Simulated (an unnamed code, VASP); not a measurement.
## One calculation of C, two programs

```
C
1.0
     2.52210    0.00000    0.00000
    -1.26105    2.18420    0.00000
     0.00000    0.00000   12.35570
C
12
Direct
  0.66667 0.33333 0.35417
  0.33333 0.66667 0.85417
  0.66667 0.33333 0.14583
  0.33333 0.66667 0.64583
  0.66667 0.33333 0.47917
  0.33333 0.66667 0.97917
  0.66667 0.33333 0.02083
  0.33333 0.66667 0.52083
  0.00000 0.00000 0.81250
  0.00000 0.00000 0.31250
  0.00000 0.00000 0.68750
  0.00000 0.00000 0.18750
```

Alike in both runs: task relaxation of cell and atoms; functional PBE; dispersion D4; k mesh 12 × 12 × 3; occupations fermi-dirac, width 0.05 eV; no spin polarisation.

|  | VASP | unnamed code |
| --- | --- | --- |
| version | VASP 6.6.1 | unnamed code |
| potentials or method | VASP PAW PBE potentials, release 64 (C) | unnamed-code PAW |
| plane-wave cutoff (eV) | 600 | 420 |
| valence electrons in the cell | 48 | 48 |

```tsv
	VASP	unnamed code	unnamed code less VASP
gap on the k mesh at the Fermi level, each at its own relaxed structure (eV)	4.47	4.47	+0.007
relaxed volume (Å³/atom)	5.63	5.63	0.000
relaxed length of the cell vector where the two differ most in proportion (Å)	12.379	12.379	-0.0001
```

Noted on the unnamed code's run: Pulay correction over one GPa; odd divisions of the mesh miss points on the zone boundary, where band edges often lie, so the gap on the mesh can be too wide; the plane-wave basis is chosen anew once the cell has moved, so the energies of steps on either side of that aren't comparable.

Run times:

|  | VASP | unnamed code |
| --- | --- | --- |
| wall time | not given | 26 s |
| run on | 1 core | 2 threads |
| processor | Intel Xeon Platinum 8488C (Sapphire Rapids) | Intel Xeon Platinum 8488C (Sapphire Rapids) |
| launch command | `mpirun -np 1 vasp_std > vasp.out` | `dft run input.yaml --threads 2 --pin off --max-ram 5120MiB --backend cpu --events-out ev --progress --plain --runs-dir out` |

Each time is that of a single run on a host shared with other jobs, which can slow it. The unnamed code's time covers its whole relaxation, of 7 steps. The unnamed code was a development build. These times show the scale of the cost.
